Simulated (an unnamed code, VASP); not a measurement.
One calculation of Na, two programs

The input INCAR:

```
PREC = Accurate
ENCUT = 520
EDIFF = 1E-6
ISMEAR = 0
SIGMA = 0.15
LREAL = False
LASPH = True
NELM = 80
ALGO = Normal
ISIF = 2
LWAVE = False
LCHARG = True
GGA = PS
LELF = True
LVHAR = True
NBANDS = 10
```

The input KPOINTS:

```
Automatic mesh
0
Gamma
  16 16 16
```

POSCAR

```
Na
1.0
   -1.8635719553      1.8635719553      2.5250000000
    1.8635719553     -1.8635719553      2.5250000000
    1.8635719553      1.8635719553     -2.5250000000
Na
1
Direct
    0.0000000000      0.0000000000      0.0000000000
```

Input for the unnamed code:

```yaml
crystal:
  lattice:
    - [-1.8635719553, 1.8635719553, 2.525]
    - [1.8635719553, -1.8635719553, 2.525]
    - [1.8635719553, 1.8635719553, -2.525]
  atoms:
    - { symbol: Na, position: [0.0, 0.0, 0.0] }
basis:
  ecutwfc: 520.0
kpoints:
  mp_grid: { grid: [16, 16, 16] }
hamiltonian:
  xc: pbesol
scf:
  occupations: { method: gaussian, width: 0.15 }
output:
  forces: true
  stress: true
  eigenvalues: true
```

Alike in both runs: task single point; functional PBEsol; k mesh 16 × 16 × 16; occupations gaussian, width 0.15 eV; no spin polarisation.

|  | VASP | unnamed code |
| --- | --- | --- |
| version | VASP 6.6.1 | unnamed code |
| potentials or method | VASP PAW PBE potentials, release 64 (Na_pv) | scalar-relativistic, plane waves, PAW |
| plane-wave cutoff (eV) | 520 | 520 |
| valence electrons in the cell | 7 | 9 |

```tsv
	VASP	unnamed code	unnamed code less VASP
gap on the k mesh at the Fermi level (eV)	none	none	-
pressure (GPa)	0.3	0.3	+0.03
```

VASP's potentials were made for PBE, not for PBEsol. A gap of «none» marks a metal or a gap that the smearing closes. VASP's potentials hold 7 valence electrons a cell and the unnamed code's 9, so a difference there can come from the potentials and not from the codes.

Cost of the runs:

|  | unnamed code | VASP |
| --- | --- | --- |
| wall time | 6.8 s | not given |
| run on | 1 thread | 1 core |
| processor | Arm Neoverse V1 | AMD EPYC 7R43 (Zen 3) |
| launch command | `dft run input.yaml --threads 1 --pin off --max-ram 2048MiB --backend cpu --events-out ev --progress --plain --runs-dir out` | `mpirun -np 1 vasp_std > vasp.out` |

Each run was timed once on a shared host, so it is rough. A time includes anything else that the run computed. The unnamed code was a development build. These times show the scale of the cost.
